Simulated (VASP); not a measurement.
# CdPtC6N6 (Fm-3m) in VASP: further runs

The runs below take CdPtC6N6 through electric field gradients, with PBE, r2SCAN.

Program: VASP 6.6.1. These are calculated values, not measurements. Logs are shortened: lines on timing, memory, paths and dates and some standing lists are left out, and cuts for length are marked.

## (1) The cell of the first run

It takes space group Fm-3m (No. 225, cubic). Conventional cell: a = 10.947 Å, b = 10.947 Å, c = 10.947 Å, α = 90.00°, β = 90.00°, γ = 90.00°. Cd (site symmetry m-3m) has 6 N at 2.35 Å within 3.1 Å. Pt (site symmetry m-3m) has 6 C at 2.04 Å within 2.7 Å. Within 1.5 Å of C (site symmetry 4mm) lie 1 N at 1.09 Å. Within 1.5 Å of N (site symmetry 4mm) lie 1 C at 1.09 Å.

## (2) Electric field gradients, PBE

INCAR

```
SYSTEM = CdPtC6N6
ALGO = Normal ; EDIFF = 1E-8
ENCUT = 520 ; GGA = PE
ISIF = 2 ; ISMEAR = -1
LASPH = .TRUE. ; LCHARG = .FALSE.
LEFG = .TRUE. ; LREAL = .FALSE.
LWAVE = .FALSE. ; NBANDS = 51
NELM = 80 ; PREC = Accurate
SIGMA = 0.05
```

KPOINTS

```
k-points
0
G
  5 5 5
  0 0 0
```

POSCAR

```
CdPtC6N6
1.0
    0.0000000000      5.4737000000      5.4737000000
    5.4737000000      0.0000000000      5.4737000000
    5.4737000000      5.4737000000      0.0000000000
Cd Pt C N
1 1 6 6
Direct
    0.5000000000      0.5000000000      0.5000000000
    0.0000000000      0.0000000000      0.0000000000
    0.1861000000      0.1861000000      0.8139000000
    0.8139000000      0.8139000000      0.1861000000
    0.8139000000      0.1861000000      0.1861000000
    0.1861000000      0.8139000000      0.8139000000
    0.1861000000      0.8139000000      0.1861000000
    0.8139000000      0.1861000000      0.8139000000
    0.2857000000      0.2857000000      0.7143000000
    0.7143000000      0.7143000000      0.2857000000
    0.7143000000      0.2857000000      0.2857000000
    0.2857000000      0.7143000000      0.7143000000
    0.2857000000      0.7143000000      0.2857000000
    0.7143000000      0.2857000000      0.7143000000
```

Potentials or basis: VASP PAW PBE potentials, release 64 (Cd, Pt, C, N).

On the command line:

```console
$ cat potpaw_PBE.64/Cd/POTCAR potpaw_PBE.64/Pt/POTCAR potpaw_PBE.64/C/POTCAR potpaw_PBE.64/N/POTCAR > POTCAR
$ mpirun -np 1 vasp_std > vasp.out
```

OUTCAR:

```text
SYSTEM = CdPtC6N6
   EDIFF = 1E-8
   ENCUT = 520
   GGA = PE
   ISIF = 2
   ISMEAR = -1
   LASPH = .TRUE.
   LREAL = .FALSE.
   NELM = 80
   PREC = Accurate

 ion  position               nearest neighbor table
   1  0.500  0.500  0.500-   9 2.35  10 2.35  11 2.35  12 2.35  13 2.35  14 2.35
   2  0.000  0.000  0.000-   3 2.04   4 2.04   5 2.04   6 2.04   7 2.04   8 2.04
   3  0.186  0.186  0.814-   9 1.09   2 2.04
   4  0.814  0.814  0.186-  10 1.09   2 2.04
   5  0.814  0.186  0.186-  11 1.09   2 2.04
   6  0.186  0.814  0.814-  12 1.09   2 2.04
   7  0.186  0.814  0.186-  13 1.09   2 2.04
   8  0.814  0.186  0.814-  14 1.09   2 2.04
   9  0.286  0.286  0.714-   3 1.09   1 2.35
  10  0.714  0.714  0.286-   4 1.09   1 2.35
  11  0.714  0.286  0.286-   5 1.09   1 2.35
  12  0.286  0.714  0.714-   6 1.09   1 2.35
  13  0.286  0.714  0.286-   7 1.09   1 2.35
  14  0.714  0.286  0.714-   8 1.09   1 2.35

  LATTYP: Found a face centered cubic cell.
 ALAT       =    10.9474000000

  Lattice vectors:

 A1 = (   0.0000000000,   5.4737000000,   5.4737000000)
 A2 = (   5.4737000000,   0.0000000000,   5.4737000000)
 A3 = (   5.4737000000,   5.4737000000,   0.0000000000)

Analysis of symmetry for initial positions (statically):
=====================================================================
 Subroutine PRICEL returns:
 Original cell was already a primitive cell.

 Routine SETGRP: Setting up the symmetry group for a
 face centered cubic supercell.

 Subroutine GETGRP returns: Found 48 space group operations
 (whereof 48 operations were pure point group operations)
 out of a pool of 48 trial point group operations.

The static configuration has the point symmetry O_h .

Analysis of symmetry for dynamics (positions and initial velocities):
=====================================================================
 Subroutine PRICEL returns:
 Original cell was already a primitive cell.

 Routine SETGRP: Setting up the symmetry group for a
 face centered cubic supercell.

 Subroutine GETGRP returns: Found 48 space group operations
 (whereof 48 operations were pure point group operations)
 out of a pool of 48 trial point group operations.

The dynamic configuration has the point symmetry O_h .

 Subroutine INISYM returns: Found 48 space group operations
 (whereof 48 operations are pure point group operations),
 and found     1 'primitive' translations

----------------------------------------------------------------------------------------

                                     Primitive cell

  volume of cell :     327.9993

  direct lattice vectors                    reciprocal lattice vectors
     0.000000000  5.473700000  5.473700000    -0.091345890  0.091345890  0.091345890
     5.473700000  0.000000000  5.473700000     0.091345890 -0.091345890  0.091345890
     5.473700000  5.473700000  0.000000000     0.091345890  0.091345890 -0.091345890

  length of vectors
     7.740980776  7.740980776  7.740980776     0.158215723  0.158215723  0.158215723

  position of ions in fractional coordinates (direct lattice)
     0.500000000  0.500000000  0.500000000
     0.000000000  0.000000000  0.000000000
     0.186100000  0.186100000  0.813900000
     0.813900000  0.813900000  0.186100000
     0.813900000  0.186100000  0.186100000
     0.186100000  0.813900000  0.813900000
     0.186100000  0.813900000  0.186100000
     0.813900000  0.186100000  0.813900000
     0.285700000  0.285700000  0.714300000
     0.714300000  0.714300000  0.285700000
     0.714300000  0.285700000  0.285700000
     0.285700000  0.714300000  0.714300000
     0.285700000  0.714300000  0.285700000
     0.714300000  0.285700000  0.714300000

  ion indices of the primitive-cell ions
   primitive index   ion index
                 1           1
                 2           2
                 3           3
                 4           4
                 5           5
                 6           6
                 7           7
                 8           8
                 9           9
                10          10
                11          11
                12          12
                13          13
                14          14

----------------------------------------------------------------------------------------

 KPOINTS: k-points

Automatic generation of k-mesh.
 Grid dimensions read from file:
 generate k-points for:    5    5    5
[... 55 lines left out ...]
   ISIF   =      2    stress and relaxation
   ISYM   =      2    0-nonsym 1-usesym 2-fastsym
   POTIM  = 0.5000    time-step for ionic-motion
   TEBEG  =    0.0;   TEEND  =   0.0 temperature during run
   PSTRESS=    0.0 pullay stress
   NELECT =      76.0000    total number of electrons
   NUPDOWN=      -1.0000    fix difference up-down
   EMIN   =  10.00;   EMAX   =-10.00  energy-range for DOS
   EFERMI =   0.00;   METHOD = LEGACY
   ISMEAR =    -1;   SIGMA  =   0.05  broadening in eV -4-tet -1-fermi 0-gaus
   EFERMI_NEDOS =   21; number of points for ismear=-14 and -15
   IALGO  =     38    algorithm
   IMIX   =      4    mixing-type and parameters
     AMIX     =   0.40;   BMIX     =  1.00
     AMIX_MAG =   1.60;   BMIX_MAG =  1.00
  volume/ion in A,a.u.               =      23.43       158.10
  Fermi-wavevector in a.u.,A,eV,Ry     =   1.005515  1.900147 13.756301  1.011060
  Thomas-Fermi vector in A             =   2.138199
   LORBIT       =      0    0 simple, 1 ext, 2 COOP (PROOUT), +10 PAW based schemes
   GGA     = PE    functional components
   LHFCALC =     F    Hartree Fock is set to
   AEXX    =    0.0000 exact exchange contribution
   IVDW    =     0    specifies the selected vdW correction
   LEPSILON=     F    determine dielectric tensor
   LRPA    =     F    only Hartree local field effects (RPA)
 non-spin polarized calculation
  energy-cutoff  :      520.00
  volume of cell :      328.00
 maximum number of plane-waves:      8864
 NGX is ok and might be reduce to    60
   NGX = 29   NGY = 29   NGZ = 29

 number of electron      76.0000002 magnetization

 Free energy of the ion-electron system (eV)
  ---------------------------------------------------
  ext. energy  EPLUGINS =         0.00000000
  ---------------------------------------------------
  free energy    TOTEN  =      -105.30037215 eV

  energy without entropy =     -105.30037215  energy(sigma->0) =     -105.30037215

 E-fermi :  -3.0565     XC(G=0):  -6.4103

 val. band max:       -4.2490769408   @ k =  -0.4000   0.2000   0.0000
 cond. band min:       1.1911613327   @ k =   0.4000   0.4000   0.0000
 fundamental gap:      5.4402382735
 Fermi energy:        -3.0565068038

 k-point     1 :       0.0000    0.0000    0.0000
  band No.  band energies     occupation
      1     -20.0570      2.00000
      2     -19.9339      2.00000
      3     -19.9339      2.00000
      4     -19.9339      2.00000
      5     -19.9086      2.00000
      6     -19.9086      2.00000
[... 519 lines left out ...]
     49       3.9768      0.00000
     50       4.0958      0.00000
 [bands above 50 left out]

------------------------ aborting loop because EDIFF is reached ----------------------------------------

  FORCE on cell =-STRESS in cart. coord.  units (eV):
  Direction    XX          YY          ZZ          XY          YZ          ZX
  --------------------------------------------------------------------------------------
  -------------------------------------------------------------------------------------
  Total       22.2742287     22.2742287     22.2742287     -0.0000000      0.0000000      0.0000000
  in kB      108.8028539    108.8028539    108.8028539     -0.0000000      0.0000000      0.0000000
  external PRESSURE =     108.8028539 kB  Pullay stress =       0.0000000 kB

 VOLUME and BASIS-vectors are now :
 -----------------------------------------------------------------------------
  energy-cutoff  :      520.00
  volume of cell :      328.00
      direct lattice vectors                 reciprocal lattice vectors
     0.000000000  5.473700000  5.473700000    -0.091345890  0.091345890  0.091345890
     5.473700000  0.000000000  5.473700000     0.091345890 -0.091345890  0.091345890
     5.473700000  5.473700000  0.000000000     0.091345890  0.091345890 -0.091345890

 POSITION                                       TOTAL-FORCE (eV/Angst)
 -----------------------------------------------------------------------------------
      5.47370      5.47370      5.47370         0.000000      0.000000     -0.000000
      0.00000      0.00000      0.00000         0.000000      0.000000     -0.000000
      5.47370      5.47370      2.03731         0.000000      0.000000    -11.303197
      5.47370      5.47370      8.91009         0.000000      0.000000     11.303197
      2.03731      5.47370      5.47370       -11.303197      0.000000     -0.000000
      8.91009      5.47370      5.47370        11.303197      0.000000     -0.000000
      5.47370      2.03731      5.47370         0.000000    -11.303197     -0.000000
      5.47370      8.91009      5.47370         0.000000     11.303197     -0.000000
      5.47370      5.47370      3.12767         0.000000      0.000000     10.836461
      5.47370      5.47370      7.81973         0.000000      0.000000    -10.836461
      3.12767      5.47370      5.47370        10.836461      0.000000     -0.000000
      7.81973      5.47370      5.47370       -10.836461      0.000000     -0.000000
      5.47370      3.12767      5.47370         0.000000     10.836461     -0.000000
      5.47370      7.81973      5.47370         0.000000    -10.836461     -0.000000
 -----------------------------------------------------------------------------------
    total drift:                                0.000000      0.000000      0.000000

  FREE ENERGIE OF THE ION-ELECTRON SYSTEM (eV)
  ---------------------------------------------------
  free  energy   TOTEN  =      -105.3003721527 eV

  energy  without entropy=     -105.3003721526  energy(sigma->0) =     -105.30037215

 Electric field gradients (V/A^2)
---------------------------------------------------------------------
 ion       V_xx      V_yy      V_zz      V_xy      V_xz      V_yz
---------------------------------------------------------------------
   1       0.000    -0.000    -0.000     0.002     0.002     0.002
   2       0.000    -0.000    -0.000     0.001     0.001     0.001
   3      26.804    26.804   -53.608    -0.000     0.000     0.000
   4      26.804    26.804   -53.608    -0.000     0.000     0.000
   5     -53.608    26.804    26.804     0.000     0.000    -0.000
   6     -53.608    26.804    26.804     0.000     0.000    -0.000
   7      26.804   -53.608    26.804     0.000    -0.000     0.000
   8      26.804   -53.608    26.804     0.000    -0.000     0.000
   9      43.905    43.905   -87.810    -0.000     0.000     0.000
  10      43.905    43.905   -87.810    -0.000     0.000     0.000
  11     -87.810    43.905    43.905     0.000     0.000    -0.000
  12     -87.810    43.905    43.905     0.000     0.000    -0.000
  13      43.905   -87.810    43.905     0.000    -0.000     0.000
  14      43.905   -87.810    43.905     0.000    -0.000     0.000
---------------------------------------------------------------------

 Electric field gradients after diagonalization (V/A^2)
 (convention: |V_zz| > |V_xx| > |V_yy|)
----------------------------------------------------------------------
 ion       V_xx      V_yy      V_zz     asymmetry (V_yy - V_xx)/ V_zz
----------------------------------------------------------------------
   1      -0.002    -0.002     0.005       0.000
   2      -0.001    -0.001     0.001       0.000
   3      26.804    26.804   -53.608       0.000
   4      26.804    26.804   -53.608       0.000
   5      26.804    26.804   -53.608       0.000
   6      26.804    26.804   -53.608       0.000
   7      26.804    26.804   -53.608       0.000
   8      26.804    26.804   -53.608       0.000
   9      43.905    43.905   -87.810       0.000
  10      43.905    43.905   -87.810       0.000
  11      43.905    43.905   -87.810       0.000
  12      43.905    43.905   -87.810       0.000
  13      43.905    43.905   -87.810       0.000
  14      43.905    43.905   -87.810       0.000
----------------------------------------------------------------------

           NMR quadrupolar parameters

 Cq : quadrupolar parameter    Cq=e*Q*V_zz/h
 eta: asymmetry parameters     (V_yy - V_xx)/ V_zz
 Q  : nuclear electric quadrupole moment in mb (millibarn)
----------------------------------------------------------------------
 ion       Cq(MHz)       eta       Q (mb)
----------------------------------------------------------------------
   1       0.000       0.000       1.000
   2       0.000       0.000       1.000
   3      -0.130       0.000       1.000
   4      -0.130       0.000       1.000
   5      -0.130       0.000       1.000
   6      -0.130       0.000       1.000
   7      -0.130       0.000       1.000
   8      -0.130       0.000       1.000
   9      -0.212       0.000       1.000
  10      -0.212       0.000       1.000
  11      -0.212       0.000       1.000
  12      -0.212       0.000       1.000
  13      -0.212       0.000       1.000
  14      -0.212       0.000       1.000
----------------------------------------------------------------------
```

It took 11 min on 1 thread of Oxide Virtual Turin-like, shared host; peak memory 0.56 GiB.

Results:

| Quantity | Value |
| --- | --- |
| Free energy | -105.3004 eV |
| Pressure | 10.9 GPa |
| Largest force | 11.303 eV/Å |
| Band gap on the k mesh | 5.44 eV (least direct gap 5.55 eV) |
| Largest electric field gradient by atom | Cd +0.0; Pt -0.0; C -53.6; N -87.8 V/Å² |

Forces on the atoms (eV/Å):
```
Cd    0.000   0.000   0.000
Pt    0.000   0.000   0.000
C     0.000   0.000 -11.303
C     0.000   0.000  11.303
C   -11.303   0.000   0.000
C    11.303   0.000   0.000
C     0.000 -11.303   0.000
C     0.000  11.303   0.000
N     0.000   0.000  10.836
N     0.000   0.000 -10.836
N    10.836   0.000   0.000
N   -10.836   0.000   0.000
N     0.000  10.836   0.000
N     0.000 -10.836   0.000
```

Electric field gradients, principal values (V/Å²):
| atom | least | middle | greatest (by size) |
| --- | --- | --- | --- |
| 1 Cd | -0.002 | -0.002 | 0.005 |
| 2 Pt | -0.001 | -0.001 | 0.001 |
| 3 C | 26.804 | 26.804 | -53.608 |
| 4 C | 26.804 | 26.804 | -53.608 |
| 5 C | 26.804 | 26.804 | -53.608 |
| 6 C | 26.804 | 26.804 | -53.608 |
| 7 C | 26.804 | 26.804 | -53.608 |
| 8 C | 26.804 | 26.804 | -53.608 |
| 9 N | 43.905 | 43.905 | -87.810 |
| 10 N | 43.905 | 43.905 | -87.810 |
| 11 N | 43.905 | 43.905 | -87.810 |
| 12 N | 43.905 | 43.905 | -87.810 |
| 13 N | 43.905 | 43.905 | -87.810 |
| 14 N | 43.905 | 43.905 | -87.810 |

Caveat: the cell stands under pressure; without QUAD_EFG the Cq values of the log hold for a quadrupole moment of 1 mb, not for the nuclei; spin-orbit coupling is left out, which moves the levels of the heavy elements; an odd mesh through Γ misses points on the zone boundary, where band edges can lie; forces of over 1 eV/Å act on the atoms, so gaps and moduli don't describe the material at rest. Expect the measured gap to be larger: semilocal functionals such as PBE lack the derivative discontinuity.

(Continued in part 2 of 2.)
